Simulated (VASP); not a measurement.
# MgO (Fm-3m) in VASP: single point with LDA

Aim: the single point of MgO with LDA.

All numbers are computed with VASP 6.6.1; they aren't measurements. Logs are shortened: lines on timing, memory, paths and dates and some standing lists are left out, and cuts for length are marked.

## (1) The cell of the first run

Symmetry: Fm-3m, No. 225, cubic system. The conventional cell has a = 4.248 Å, b = 4.248 Å, c = 4.248 Å, α = 90.00°, β = 90.00°, γ = 90.00°. Mg (site symmetry m-3m) has 6 O at 2.12 Å within 2.8 Å. O (site symmetry m-3m) has 6 Mg at 2.12 Å within 2.8 Å.

## (2) Single point, LDA

Input file INCAR:

```
  PREC = Accurate
  ENCUT = 840
  EDIFF = 1E-6
  ISMEAR = 0
  SIGMA = 0.05
  LREAL = F
  LASPH = T
  NELM = 120
  ALGO = Normal
  ISIF = 2
  LWAVE = F
  LCHARG = F
  GGA = CA
  NBANDS = 15
  GGA_COMPAT = F
```

Input file KPOINTS:

```
Automatic mesh
0
Gamma
  4 4 4
```

Input file POSCAR:

```
MgO
1.0
    0.0000000000      2.1241500000      2.1241500000
    2.1241500000      0.0000000000      2.1241500000
    2.1241500000      2.1241500000      0.0000000000
Mg O
1 1
Direct
    0.0000000000      0.0000000000      0.0000000000
    0.5000000000      0.5000000000      0.5000000000
```

Potentials or basis: VASP PAW LDA potentials, release 64 (Mg_sv, O).

On the command line:

```sh
> cat potpaw_LDA.64/Mg_sv/POTCAR potpaw_LDA.64/O/POTCAR > POTCAR
> mpirun -np 1 vasp_std > vasp.out
```

OUTCAR:

```text
PREC = Accurate
   ENCUT = 840
   EDIFF = 1E-6
   ISMEAR = 0
   LREAL = F
   LASPH = T
   NELM = 120
   ISIF = 2
   GGA = CA

 ion  position               nearest neighbor table
   1  0.000  0.000  0.000-   2 2.12   2 2.12   2 2.12   2 2.12   2 2.12   2 2.12
   2  0.500  0.500  0.500-   1 2.12   1 2.12   1 2.12   1 2.12   1 2.12   1 2.12

  LATTYP: Found a face centered cubic cell.
 ALAT       =     4.2483000000

  Lattice vectors:

 A1 = (   0.0000000000,   2.1241500000,   2.1241500000)
 A2 = (   2.1241500000,   0.0000000000,   2.1241500000)
 A3 = (   2.1241500000,   2.1241500000,   0.0000000000)

Analysis of symmetry for initial positions (statically):
=====================================================================
 Subroutine PRICEL returns:
 Original cell was already a primitive cell.

 Routine SETGRP: Setting up the symmetry group for a
 face centered cubic supercell.

 Subroutine GETGRP returns: Found 48 space group operations
 (whereof 48 operations were pure point group operations)
 out of a pool of 48 trial point group operations.

The static configuration has the point symmetry O_h .

Analysis of symmetry for dynamics (positions and initial velocities):
=====================================================================
 Subroutine PRICEL returns:
 Original cell was already a primitive cell.

 Routine SETGRP: Setting up the symmetry group for a
 face centered cubic supercell.

 Subroutine GETGRP returns: Found 48 space group operations
 (whereof 48 operations were pure point group operations)
 out of a pool of 48 trial point group operations.

The dynamic configuration has the point symmetry O_h .

 Subroutine INISYM returns: Found 48 space group operations
 (whereof 48 operations are pure point group operations),
 and found     1 'primitive' translations

----------------------------------------------------------------------------------------

                                     Primitive cell

  volume of cell :      19.1684

  direct lattice vectors                    reciprocal lattice vectors
     0.000000000  2.124150000  2.124150000    -0.235388273  0.235388273  0.235388273
     2.124150000  0.000000000  2.124150000     0.235388273 -0.235388273  0.235388273
     2.124150000  2.124150000  0.000000000     0.235388273  0.235388273 -0.235388273

  length of vectors
     3.004001739  3.004001739  3.004001739     0.407704448  0.407704448  0.407704448

[... 72 lines left out ...]
   TEBEG  =    0.0;   TEEND  =   0.0 temperature during run
   PSTRESS=    0.0 pullay stress
   NELECT =      16.0000    total number of electrons
   NUPDOWN=      -1.0000    fix difference up-down
   EMIN   =  10.00;   EMAX   =-10.00  energy-range for DOS
   EFERMI =   0.00;   METHOD = LEGACY
   ISMEAR =     0;   SIGMA  =   0.05  broadening in eV -4-tet -1-fermi 0-gaus
   EFERMI_NEDOS =   21; number of points for ismear=-14 and -15
   IALGO  =     38    algorithm
   IMIX   =      4    mixing-type and parameters
     AMIX     =   0.40;   BMIX     =  1.00
     AMIX_MAG =   1.60;   BMIX_MAG =  1.00
  volume/ion in A,a.u.               =       9.58        64.68
  Fermi-wavevector in a.u.,A,eV,Ry     =   1.541415  2.912852 32.326911  2.375961
  Thomas-Fermi vector in A             =   2.647364
   LORBIT       =      0    0 simple, 1 ext, 2 COOP (PROOUT), +10 PAW based schemes
   GGA     = CA    functional components
   LHFCALC =     F    Hartree Fock is set to
   AEXX    =    0.0000 exact exchange contribution
   IVDW    =     0    specifies the selected vdW correction
   LEPSILON=     F    determine dielectric tensor
   LRPA    =     F    only Hartree local field effects (RPA)
 non-spin polarized calculation
 Gauss-broadening in eV      SIGMA  =   0.05
  energy-cutoff  :      840.00
  volume of cell :       19.17
 maximum number of plane-waves:      1068
   NGX = 15   NGY = 15   NGZ = 15

 number of electron      15.9999997 magnetization

 Free energy of the ion-electron system (eV)
  ---------------------------------------------------
  ext. energy  EPLUGINS =         0.00000000
  ---------------------------------------------------
  free energy    TOTEN  =       -13.19051857 eV

  energy without entropy =      -13.19051857  energy(sigma->0) =      -13.19051857

 E-fermi :   2.8839     XC(G=0): -11.7989

 val. band max:        2.4128112302   @ k =   0.0000   0.0000   0.0000
 cond. band min:       6.8255509359   @ k =   0.0000   0.0000   0.0000
 fundamental gap:      4.4127397057
 Fermi energy:         2.8838605673

 k-point     1 :       0.0000    0.0000    0.0000
  band No.  band energies     occupation
      1     -69.0319      2.00000
      2     -36.4957      2.00000
      3     -36.4957      2.00000
      4     -36.4957      2.00000
      5     -14.4430      2.00000
      6       2.4128      2.00000
      7       2.4128      2.00000
      8       2.4128      2.00000
      9       6.8256      0.00000
     10      17.7878      0.00000
     11      17.7878      0.00000
     12      17.7878      0.00000
     13      21.7472      0.00000
     14      23.3534      0.00000
[... 113 lines left out ...]
      2     -36.5442      2.00000
      3     -36.5442      2.00000
      4     -36.5250      2.00000
      5     -12.8424      2.00000
      6      -0.5026      2.00000
      7      -0.5026      2.00000
      8       0.6494      2.00000
      9      13.6863      0.00000
     10      13.6863      0.00000
     11      14.0114      0.00000
     12      17.3304      0.00000
     13      23.6833      0.00000
     14      23.6833      0.00000
     15      28.0150      0.00000

------------------------ aborting loop because EDIFF is reached ----------------------------------------

  FORCE on cell =-STRESS in cart. coord.  units (eV):
  Direction    XX          YY          ZZ          XY          YZ          ZX
  --------------------------------------------------------------------------------------
  -------------------------------------------------------------------------------------
  Total       -1.0977970     -1.0977970     -1.0977970     -0.0000000     -0.0000000      0.0000000
  in kB      -91.7586644    -91.7586644    -91.7586644     -0.0000000     -0.0000000      0.0000000
  external PRESSURE =     -91.7586644 kB  Pullay stress =       0.0000000 kB

 VOLUME and BASIS-vectors are now :
 -----------------------------------------------------------------------------
  energy-cutoff  :      840.00
  volume of cell :       19.17
      direct lattice vectors                 reciprocal lattice vectors
     0.000000000  2.124150000  2.124150000    -0.235388273  0.235388273  0.235388273
     2.124150000  0.000000000  2.124150000     0.235388273 -0.235388273  0.235388273
     2.124150000  2.124150000  0.000000000     0.235388273  0.235388273 -0.235388273

 POSITION                                       TOTAL-FORCE (eV/Angst)
 -----------------------------------------------------------------------------------
      0.00000      0.00000      0.00000        -0.000000     -0.000000     -0.000000
      2.12415      2.12415      2.12415         0.000000      0.000000      0.000000
 -----------------------------------------------------------------------------------
    total drift:                                0.000000      0.000000      0.000000

  FREE ENERGIE OF THE ION-ELECTRON SYSTEM (eV)
  ---------------------------------------------------
  free  energy   TOTEN  =       -13.1905185741 eV

  energy  without entropy=      -13.1905185741  energy(sigma->0) =      -13.19051857
```

OSZICAR:

```text
N       E                     dE             d eps       ncg     rms          rms(c)
DAV:   1     0.165064835562E+03    0.16506E+03   -0.13345E+04   240   0.175E+03
DAV:   2    -0.878043786068E+01   -0.17385E+03   -0.16456E+03   289   0.451E+02
DAV:   3    -0.147202715646E+02   -0.59398E+01   -0.59098E+01   318   0.782E+01
DAV:   4    -0.148050101812E+02   -0.84739E-01   -0.84731E-01   254   0.984E+00
DAV:   5    -0.148064825683E+02   -0.14724E-02   -0.14724E-02   310   0.106E+00    0.849E+00
DAV:   6    -0.132598210558E+02    0.15467E+01   -0.24654E+00   268   0.149E+01    0.285E+00
DAV:   7    -0.132204987073E+02    0.39322E-01   -0.13084E-01   296   0.333E+00    0.171E+00
DAV:   8    -0.131920012562E+02    0.28497E-01   -0.50427E-02   296   0.220E+00    0.371E-01
DAV:   9    -0.131904831935E+02    0.15181E-02   -0.42968E-03   275   0.566E-01    0.797E-02
DAV:  10    -0.131905277030E+02   -0.44509E-04   -0.17936E-04   289   0.170E-01    0.368E-02
DAV:  11    -0.131905186673E+02    0.90357E-05   -0.14158E-05   289   0.455E-02    0.382E-03
DAV:  12    -0.131905185741E+02    0.93271E-07   -0.43472E-07   176   0.956E-03
   1 F= -.13190519E+02 E0= -.13190519E+02  d E =-.376260E-41
```

stdout:

```text
POSCAR found type information on POSCAR MgO
 POSCAR found :  2 types and       2 ions
 scaLAPACK will be used
 LDA part: xc-table for (Slater(with rela. corr.)+CA(PZ))
 , standard interpolation
 POSCAR, INCAR and KPOINTS ok, starting setup
 FFT: planning ... GRIDC
 FFT: planning ... GRID_SOFT
 FFT: planning ... GRID
 WAVECAR not read
 entering main loop
```

Wall time 3.9 s (1 thread of AMD EPYC 7R13 (Zen 3), shared host); peak memory 0.1 GiB.

Results:

* Free energy: -13.1905 eV
* Pressure: -9.2 GPa
* Band gap on the k mesh: 4.41 eV

Caveat: the k points lie up to 0.64 Å⁻¹ apart. LDA gaps usually lie below the measured ones, often by a third to a half.
